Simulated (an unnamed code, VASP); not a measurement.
# One calculation of Cu, two programs

```
CELL_PARAMETERS angstrom
2.54513 0.00000 0.00000
-1.27256 2.20415 0.00000
0.00000 0.00000 4.15066
ATOMIC_POSITIONS crystal
Cu 0.33333 0.66667 0.25000
Cu 0.66667 0.33333 0.75000
```

Alike in both runs: functional r2SCAN; k mesh 18 × 18 × 10; occupations gaussian, width 0.1 eV; no spin polarisation; Hubbard terms Cu d U = 5.0 eV.

The unnamed code relaxed the structure, and its values are those at the end. VASP's run is a single point on that final structure, the one shown.

|  | VASP | unnamed code |
| --- | --- | --- |
| version | VASP 6.6.1 | unnamed code |
| potentials or method | VASP PAW PBE potentials, release 64 (Cu) | scalar-relativistic, plane waves, PAW |
| plane-wave cutoff (eV) | 520 | 500 |
| valence electrons in the cell | 22 | 38 |

The unnamed code gave:

* gap on the k mesh at the Fermi level (eV): none
* pressure (GPa): 0.0

**Question.** What did VASP give for the same quantities?

**Answer.** gap on the k mesh at the Fermi level (eV): none; pressure (GPa): -3.6.

VASP's potentials were made for PBE, not for r2SCAN. The programs project onto different local orbitals, so the same U acts differently, and such runs can settle in different states. A gap of «none» marks a metal or a gap that the smearing closes. VASP's potentials hold 22 valence electrons a cell and the unnamed code's 38, so a difference there can come from the potentials and not from the codes. The unnamed code's warnings: filled band counts differ across k points.

Time and hardware:

|  | unnamed code | VASP |
| --- | --- | --- |
| wall time | 105 s | not given |
| run on | 1 thread | 1 core |
| processor | AMD EPYC 7R43 (Zen 3) | Intel Xeon 6975P-C (Granite Rapids) |
| launch command | `dft run input.yaml --threads 1 --pin off --max-ram 2560MiB --backend cpu --events-out ev --progress --plain --runs-dir out` | `mpirun -np 1 vasp_std > vasp.out` |

Each time is that of a single run on a host shared with other jobs, which can slow it. The unnamed code's time covers its whole relaxation, of 7 steps. The unnamed code was a development build. These times show the scale of the cost.
